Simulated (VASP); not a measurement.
# Be2C in VASP: a series of runs

Runs on Be2C. Level: PBE. Tasks: single point.

Program: VASP 6.6.1. These are calculated values, not measurements. Logs are shortened: lines on timing, memory, paths and dates and some standing lists are left out, and cuts for length are marked.

## Step 1: The cell of the first run

The cell holds a slab with vacuum, 15 atoms: a = 2.973 Å, b = 2.987 Å, c = 20.636 Å, α = 90.00°, β = 90.00°, γ = 118.35°.

## Step 2: Single point, PBE

File INCAR:

```
SYSTEM = Be2C
PREC = Accurate
ENCUT = 520
EDIFF = 1E-6
ISMEAR = -1
SIGMA = 0.05
LREAL = Auto
LASPH = .TRUE.
NELM = 100
ALGO = Normal
ISIF = 2
LWAVE = .FALSE.
LCHARG = .FALSE.
GGA = PE
NBANDS = 33
```

File KPOINTS:

```
regular mesh
0
G
  5 5 1
  0 0 0
```

File POSCAR:

```
Be2C
1.0
    2.9733730000      0.0000000000      0.0000000000
   -1.4183990000      2.6289240000      0.0000000000
    0.0000000000      0.0000000000     20.6355630000
Be C
10 5
Direct
    0.6432768320      0.3065314935      0.0030744981
    0.2985619395      0.5542396813      0.1277630274
    0.9505425112      0.8855550788      0.2474105989
    0.6189825400      0.2146201260      0.3731873950
    0.2490929747      0.5240946486      0.4935625454
    0.9918952661      0.9478155321      0.0680440364
    0.6675728582      0.2963440556      0.1847333654
    0.2705867603      0.5606845234      0.3174840929
    0.8906597043      0.8688341694      0.4370817506
    0.5261982707      0.1116996916      0.5874158607
    0.6744634247      0.2884712529      0.0948278949
    0.3236731019      0.5712629958      0.2151078698
    0.9531439235      0.8827934927      0.3417793835
    0.5935406285      0.1963514350      0.4618054278
    0.1861228459      0.5018486651      0.5757141203
```

Potentials or basis: VASP PAW PBE potentials, release 64 (Be, C).

Started as:

```sh
> cat potpaw_PBE.64/Be/POTCAR potpaw_PBE.64/C/POTCAR > POTCAR
> mpirun -np 1 vasp_std > vasp.out
```

OUTCAR:

```text
SYSTEM = Be2C
   PREC = Accurate
   ENCUT = 520
   EDIFF = 1E-6
   ISMEAR = -1
   LREAL = Auto
   LASPH = .TRUE.
   NELM = 100
   ISIF = 2
   GGA = PE

 ion  position               nearest neighbor table
   1  0.643  0.307  0.003-  11 1.90   6 2.16   6 2.17   6 2.25
   2  0.299  0.554  0.128-  11 1.77  11 1.78  12 1.80   7 2.00   6 2.02   7 2.03  11 2.05   6 2.18
                             6 2.20   7 2.28
   3  0.951  0.886  0.247-  12 1.77  12 1.88  12 1.93  13 1.95   7 2.02   8 2.19   7 2.21   7 2.29
                             8 2.29   8 2.29
   4  0.619  0.215  0.373-  13 1.82  14 1.83  13 1.86  13 1.87   8 2.06   9 2.06   8 2.07   8 2.12
                             9 2.17   9 2.32
   5  0.249  0.524  0.494-  15 1.70  14 1.84  14 1.84  14 1.89   9 2.05   9 2.08   9 2.14
   6  0.992  0.948  0.068-  11 1.77  11 1.82  11 1.87   2 2.02   1 2.16   1 2.17   2 2.18   2 2.20
                             1 2.25
   7  0.668  0.296  0.185-  12 1.71  12 1.83  11 1.86   2 2.00  12 2.01   3 2.02   2 2.03   3 2.21
                             2 2.28   3 2.29
   8  0.271  0.561  0.317-  13 1.71  13 1.85  13 1.86   4 2.06   4 2.07   4 2.12  12 2.12   3 2.19
                             3 2.29   3 2.29
   9  0.891  0.869  0.437-  14 1.68  14 1.84  14 1.91  13 1.97   5 2.05   4 2.06   5 2.08   5 2.14
                             4 2.17   4 2.32
  10  0.526  0.112  0.587-  15 1.63  15 1.76  15 1.89
  11  0.674  0.288  0.095-   2 1.77   6 1.77   2 1.78   6 1.82   7 1.86   6 1.87   1 1.90   2 2.05

  12  0.324  0.571  0.215-   7 1.71   3 1.77   2 1.80   7 1.83   3 1.88   3 1.93   7 2.01   8 2.12

  13  0.953  0.883  0.342-   8 1.71   4 1.82   8 1.85   8 1.86   4 1.86   4 1.87   3 1.95   9 1.97

  14  0.594  0.196  0.462-   9 1.68   4 1.83   5 1.84   5 1.84   9 1.84   5 1.89   9 1.91
  15  0.186  0.502  0.576-  10 1.63   5 1.70  10 1.76  10 1.89

  LATTYP: Found a simple monoclinic cell.
 ALAT       =     2.9733730000
 B/A-ratio  =     6.9401191845
 C/A-ratio  =     1.0046352597
 COS(beta)  =    -0.4748326856

  Lattice vectors:

 A1 = (   2.9733730000,   0.0000000000,   0.0000000000)
 A2 = (   0.0000000000,   0.0000000000, -20.6355630000)
 A3 = (  -1.4183990000,   2.6289240000,   0.0000000000)

Analysis of symmetry for initial positions (statically):
=====================================================================
 Subroutine PRICEL returns:
 Original cell was already a primitive cell.

 Routine SETGRP: Setting up the symmetry group for a
 simple monoclinic supercell.

 Subroutine GETGRP returns: Found  1 space group operations
 (whereof  1 operations were pure point group operations)
 out of a pool of  4 trial point group operations.

The static configuration has the point symmetry C_1 .

Analysis of symmetry for dynamics (positions and initial velocities):
=====================================================================
 Subroutine PRICEL returns:
 Original cell was already a primitive cell.

 Routine SETGRP: Setting up the symmetry group for a
 simple monoclinic supercell.

 Subroutine GETGRP returns: Found  1 space group operations
 (whereof  1 operations were pure point group operations)
 out of a pool of  4 trial point group operations.

The dynamic configuration has the point symmetry C_1 .

 Subroutine INISYM returns: Found  1 space group operations
 (whereof  1 operations are pure point group operations),
 and found     1 'primitive' translations

----------------------------------------------------------------------------------------

                                     Primitive cell

  volume of cell :     161.3035

  direct lattice vectors                    reciprocal lattice vectors
     2.973373000  0.000000000  0.000000000     0.336318383  0.181455857  0.000000000
    -1.418399000  2.628924000  0.000000000     0.000000000  0.380383762  0.000000000
     0.000000000  0.000000000 20.635563000     0.000000000  0.000000000  0.048460030
[... 40 lines left out ...]

 KPOINTS: regular mesh

Automatic generation of k-mesh.
 Grid dimensions read from file:
 generate k-points for:    5    5    1

 Generating k-lattice:

  Cartesian coordinates                     Fractional coordinates (reciprocal lattice)
     0.067263677  0.036291171  0.000000000     0.200000000  0.000000000  0.000000000
     0.000000000  0.076076752  0.000000000     0.000000000  0.200000000  0.000000000
     0.000000000  0.000000000  0.048460030     0.000000000  0.000000000  1.000000000

  Length of vectors
     0.076429388  0.076076752  0.048460030

  Shift w.r.t. Gamma in fractional coordinates (k-lattice)
     0.000000000  0.000000000  0.000000000

 Subroutine IBZKPT returns following result:
 ===========================================

 Found     13 irreducible k-points:

 Following reciprocal coordinates:
            Coordinates               Weight
  0.000000  0.000000  0.000000      1.000000
  0.200000  0.000000  0.000000      2.000000
  0.400000 -0.000000  0.000000      2.000000
  0.000000  0.200000  0.000000      2.000000
  0.200000  0.200000  0.000000      2.000000
  0.400000  0.200000  0.000000      2.000000
 -0.400000  0.200000  0.000000      2.000000
 -0.200000  0.200000  0.000000      2.000000
  0.000000  0.400000  0.000000      2.000000
  0.200000  0.400000  0.000000      2.000000
  0.400000  0.400000  0.000000      2.000000
 -0.400000  0.400000  0.000000      2.000000
 -0.200000  0.400000  0.000000      2.000000
   k-points           NKPTS =     13   k-points in BZ     NKDIM =     13   number of bands    NBANDS=     33
   number of dos      NEDOS =    301   number of ions     NIONS =     15
   total plane-waves  NPLWV =  92160
   dimension x,y,z NGX =    24 NGY =   24 NGZ =  160
   dimension x,y,z NGXF=    48 NGYF=   48 NGZF=  320
   ions per type =              10   5
   NGX,Y,Z   is equivalent  to a cutoff of  13.42, 13.36, 12.89 a.u.
   NGXF,Y,Z  is equivalent  to a cutoff of  26.84, 26.71, 25.78 a.u.
 SYSTEM =  Be2C
   PREC   = accura    normal or accurate (medium, high low for compatibility)
   ISTART =      0    job   : 0-new  1-cont  2-samecut
   ICHARG =      2    charge: 1-file 2-atom 10-const
   ISPIN  =      1    spin polarized calculation?
   LNONCOLLINEAR =      F non collinear calculations
   LSORBIT =      F    spin-orbit coupling
   LASPH  =      T    aspherical Exc in radial PAW
   ENCUT  =  520.0 eV  38.22 Ry    6.18 a.u.   5.53  5.55 38.37*2*pi/ulx,y,z
   NELM   =    100;   NELMIN=  2; NELMDL= -5     # of ELM steps
   EDIFF  = 0.1E-05   stopping-criterion for ELM
   LREAL  =      T    real-space projection
   EDIFFG = 0.1E-04   stopping-criterion for IOM
   NSW    =      0    number of steps for IOM
   IBRION =     -1    ionic relax: 0-MD 1-quasi-New 2-CG
   NFREE  =      0    steps in history (QN), initial steepest desc. (CG)
   ISIF   =      2    stress and relaxation
   ISYM   =      2    0-nonsym 1-usesym 2-fastsym
   POTIM  = 0.5000    time-step for ionic-motion
   TEBEG  =    0.0;   TEEND  =   0.0 temperature during run
   PSTRESS=    0.0 pullay stress
   NELECT =      40.0000    total number of electrons
   NUPDOWN=      -1.0000    fix difference up-down
   EMIN   =  10.00;   EMAX   =-10.00  energy-range for DOS
   EFERMI =   0.00;   METHOD = LEGACY
   ISMEAR =    -1;   SIGMA  =   0.05  broadening in eV -4-tet -1-fermi 0-gaus
   EFERMI_NEDOS =   21; number of points for ismear=-14 and -15
   IALGO  =     38    algorithm
   IMIX   =      4    mixing-type and parameters
     AMIX     =   0.40;   BMIX     =  1.00
     AMIX_MAG =   1.60;   BMIX_MAG =  1.00
  volume/ion in A,a.u.               =      10.75        72.57
  Fermi-wavevector in a.u.,A,eV,Ry     =   1.028522  1.943625 14.393025  1.057857
  Thomas-Fermi vector in A             =   2.162523
   LORBIT       =      0    0 simple, 1 ext, 2 COOP (PROOUT), +10 PAW based schemes
   GGA     = PE    functional components
[... 5 lines left out ...]
 non-spin polarized calculation
  energy-cutoff  :      520.00
  volume of cell :      161.30
 maximum number of plane-waves:      4390
 NGX is ok and might be reduce to    24
   NGX = 11   NGY = 11   NGZ = 77

 number of electron      40.0000001 magnetization

 Free energy of the ion-electron system (eV)
  ---------------------------------------------------
  ext. energy  EPLUGINS =         0.00000000
  ---------------------------------------------------
  free energy    TOTEN  =       -80.49632659 eV

  energy without entropy =      -80.45544645  energy(sigma->0) =      -80.47588652

 E-fermi :   2.6514     XC(G=0):  -8.2515

 val. band max:        2.6411069069   @ k =   0.2000   0.4000   0.0000
 cond. band min:       2.6893894923   @ k =   0.2000   0.2000   0.0000
 fundamental gap:      0.0482825854
 Fermi energy:         2.6513942386

 k-point     1 :       0.0000    0.0000    0.0000
  band No.  band energies     occupation
      1     -12.2140      2.00000
      2     -11.7198      2.00000
      3     -10.6752      2.00000
      4     -10.0140      2.00000
      5      -8.1661      2.00000
      6      -5.3851      2.00000
[... 444 lines left out ...]
     31      10.1663      0.00000
     32      10.5577      0.00000
 [bands above 32 left out]

------------------------ aborting loop because EDIFF is reached ----------------------------------------

  FORCE on cell =-STRESS in cart. coord.  units (eV):
  Direction    XX          YY          ZZ          XY          YZ          ZX
  --------------------------------------------------------------------------------------
  -------------------------------------------------------------------------------------
  Total        4.6328913      4.4365619      3.5603447     -2.5143001      2.9173474     -0.2828699
  in kB       46.0170686     44.0669892     35.3637969    -24.9737611     28.9771044     -2.8096587
  external PRESSURE =      41.8159516 kB  Pullay stress =       0.0000000 kB

 VOLUME and BASIS-vectors are now :
 -----------------------------------------------------------------------------
  energy-cutoff  :      520.00
  volume of cell :      161.30
      direct lattice vectors                 reciprocal lattice vectors
     2.973373000  0.000000000  0.000000000     0.336318383  0.181455857  0.000000000
    -1.418399000  2.628924000  0.000000000     0.000000000  0.380383762  0.000000000
     0.000000000  0.000000000 20.635563000     0.000000000  0.000000000  0.048460030

 POSITION                                       TOTAL-FORCE (eV/Angst)
 -----------------------------------------------------------------------------------
      1.47792      0.80585      0.06344         0.357847     -0.222215      0.394372
      0.10160      1.45705      2.63646         0.105405      1.436177     -0.597036
      1.57025      2.32806      5.10546         0.546193      0.736261      0.246317
      1.53605      0.56422      7.70093        -0.475435      0.023860     -0.067144
     -0.00273      1.37780     10.18494         0.129776      0.055149      0.350058
      1.60489      2.49173      1.40413         0.165953     -0.241740     -0.503204
      1.56461      0.77907      3.81208         0.646884     -1.643265      0.412072
      0.00928      1.47400      6.55146         1.012288     -0.390182     -1.322947
      1.41591      2.28410      9.01943         1.691950     -0.416126     -0.181872
      1.40615      0.29365     12.12166         0.127227      1.205795     -0.176824
      1.59626      0.75837      1.95683        -0.672580     -0.563413     -0.236591
      0.15212      1.50181      4.43887        -1.458085      0.439047      1.083633
      1.58190      2.32080      7.05281        -0.732716      0.347219      0.025759
      1.48631      0.51619      9.52961        -1.248787      0.532632     -0.456548
     -0.15841      1.31932     11.88018        -0.195920     -1.299199      1.029955
 -----------------------------------------------------------------------------------
    total drift:                                0.000077      0.006813      0.005041

  FREE ENERGIE OF THE ION-ELECTRON SYSTEM (eV)
  ---------------------------------------------------
  free  energy   TOTEN  =       -80.4963265946 eV

  energy  without entropy=      -80.4554464491  energy(sigma->0) =      -80.47588652
```

It took 5.3 min on 1 thread of AMD EPYC, shared host; peak memory 0.25 GiB.

What came out:

```
Free energy            : -80.4963 eV
Largest force          : 1.869 eV/Å
Band gap on the k mesh : zero (band 20 reaches 3.36 eV, above the bottom of band 21 at 2.27 eV)
```

Forces in eV/Å, atoms in the order of the input:
```
Be   0.358 -0.222  0.394
Be   0.105  1.436 -0.597
Be   0.546  0.736  0.246
Be  -0.475  0.024 -0.067
Be   0.130  0.055  0.350
Be   0.166 -0.242 -0.503
Be   0.647 -1.643  0.412
Be   1.012 -0.390 -1.323
Be   1.692 -0.416 -0.182
Be   0.127  1.206 -0.177
C   -0.673 -0.563 -0.237
C   -1.458  0.439  1.084
C   -0.733  0.347  0.026
C   -1.249  0.533 -0.457
C   -0.196 -1.299  1.030
```

Levels at points of the mesh, in eV from the Fermi level:
```csv
k point,band 18,band 19,band 20,band 21,band 22,band 23
"(0.00, 0.00, 0.00)",-0.04,0.05,0.71,2.15,3.45,4.51
```

Caveat: the k points lie up to 0.48 Å⁻¹ apart.

[end of part 1 of 2]
